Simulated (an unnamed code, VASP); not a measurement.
# SiTe in VASP and in the unnamed code

Contents of INCAR:

```
PREC     = Accurate       # precision mode
ENCUT    = 600            # plane-wave cutoff, eV
EDIFF    = 1E-6           # SCF threshold, eV
ISMEAR   = -1             # smearing method
SIGMA    = 0.05           # smearing width, eV
LREAL    = False          # projectors in reciprocal space
LASPH    = True           # aspherical terms in the spheres
NELM     = 80             # most SCF steps
ALGO     = Normal         # electronic algorithm
ISIF     = 3              # what is computed and relaxed
LWAVE    = False          # write WAVECAR
LCHARG   = False          # write CHGCAR
GGA      = RP             # functional
IVDW     = 12             # dispersion correction
IBRION   = 2              # ionic algorithm
NSW      = 60             # ionic steps
EDIFFG   = -0.01          # ionic threshold
```

KPOINTS

```
Automatic mesh
0
Gamma
  8 8 6
```

Contents of POSCAR:

```
SiTe
1.0
    3.7143358800      0.0000000000      0.0000000000
   -1.8571679400      3.2167092300      0.0000000000
    0.0000000000      0.0000000000      4.9763725600
Si Te
1 1
Direct
    0.0000000000      0.0000000000      0.5000000000
    0.0000000000      0.0000000000      0.0000000000
```

The input input.yaml:

```yaml
crystal:
  lattice:
    - [3.71433588, 0.0, 0.0]
    - [-1.85716794, 3.21670923, 0.0]
    - [0.0, 0.0, 4.97637256]
  atoms:
    - { symbol: Si, position: [0.0, 0.0, 0.5] }
    - { symbol: Te, position: [0.0, 0.0, 0.0] }
hamiltonian:
  xc: rpbe
  pseudopotentials: { kind: paw }
  dispersion: d3bj
kpoints:
  mp_grid: { grid: [8, 8, 6] }
scf:
  occupations: { method: fermi_dirac, width: 0.05 }
output:
  forces: true
  stress: true
  eigenvalues: true
relax:
  f_tol: 0.01
  max_steps: 40
  cell: { stress_tol: 0.05 }
```

Alike in both runs: task relaxation of cell and atoms; functional RPBE; dispersion D3(BJ); k mesh 8 × 8 × 6; occupations fermi-dirac, width 0.05 eV; no spin polarisation.

```csv
,VASP,unnamed code
version,VASP 6.6.1,unnamed code
potentials or method,"VASP PAW PBE potentials, release 64 (Si, Te)",unnamed-code PAW
plane-wave cutoff (eV),600,420
valence electrons in the cell,10,20
```

|  | VASP | unnamed code | unnamed code less VASP |
| --- | --- | --- | --- |
| gap on the k mesh at the Fermi level, each at its own relaxed structure (eV) | none | none | - |
| relaxed volume (Å³/atom) | 18.93 | 21.50 | +2.567 |
| relaxed cell length with the largest relative difference (Å) | 2.905 | 3.051 | +0.1455 |

VASP's potentials were made for PBE, not for RPBE. A gap of «none» marks a metal or a gap that the smearing closes. One of these differences is far larger than is usual between the two programs; its cause wasn't traced. VASP's potentials hold 10 valence electrons a cell and the unnamed code's 20, so a difference there can come from the potentials and not from the codes.

Neither program's run includes spin-orbit coupling. Noted on VASP's run: the volume moved by over 15 %. Noted on the unnamed code's run: the volume moved by over 15 %; the plane-wave basis is chosen anew once the cell has moved, so the energies of steps on either side of that aren't comparable.

Time and hardware:

- unnamed code: 39 s of wall time on 2 threads of an Intel Xeon at 2.5 GHz (Skylake/Cascade Lake), started by `dft run input.yaml --threads 2 --pin off --max-ram 5632MiB --backend cpu --events-out ev --progress --plain --runs-dir out`.

Each run was timed once on a host shared with other jobs, which can slow it. The unnamed code's time covers its whole relaxation, of 11 steps. The unnamed code was a development build. These times show the scale of the cost.
